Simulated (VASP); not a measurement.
A run of VASP 6.6.1:

File INCAR:

```
SYSTEM = TbSi2Ag2
PREC = Accurate
ENCUT = 520
EDIFF = 1E-6
ISMEAR = -1
SIGMA = 0.1
LREAL = .FALSE.
LASPH = .TRUE.
NELM = 200
ALGO = Normal
ISIF = 2
LWAVE = .FALSE.
LCHARG = .FALSE.
GGA = PE
NBANDS = 32
GGA_COMPAT = .FALSE.
LMAXMIX = 6
```

Contents of KPOINTS:

```
Automatic mesh
0
Gamma
  4 4 4
  0 0.5 0
```

The input POSCAR:

```
TbSi2Ag2
1.0
    4.4861820000      0.6277910000     -0.8197050000
   -0.2512360000      4.4354130000      0.6178280000
   -0.9137890000     -0.3008440000      5.0926380000
Tb Si Ag
1 2 2
Direct
    0.3667370000      0.3383000000      0.1304030000
    0.9955180000      0.2452290000      0.4431640000
    0.7612940000      0.3900880000      0.7359630000
    0.3121540000      0.7649770000      0.6330860000
    0.8857440000      0.8773090000      0.0112640000
```

Potentials or basis: VASP PAW PBE potentials, release 64 (Tb, Si, Ag).

The run is started by

```bash
$ cat potpaw_PBE.64/Tb/POTCAR potpaw_PBE.64/Si/POTCAR potpaw_PBE.64/Ag/POTCAR > POTCAR
$ mpirun -np 1 vasp_std > vasp.out
```

Hardware: 1 thread of Intel Xeon 8481C, with other jobs on the host.

Task: How long does it take, and how much memory?

Result: Wall time 4 min on 1 thread of Intel Xeon 8481C, on a shared host, peak memory 0.29 GiB. Counts: scf iterations 25, k points 32.
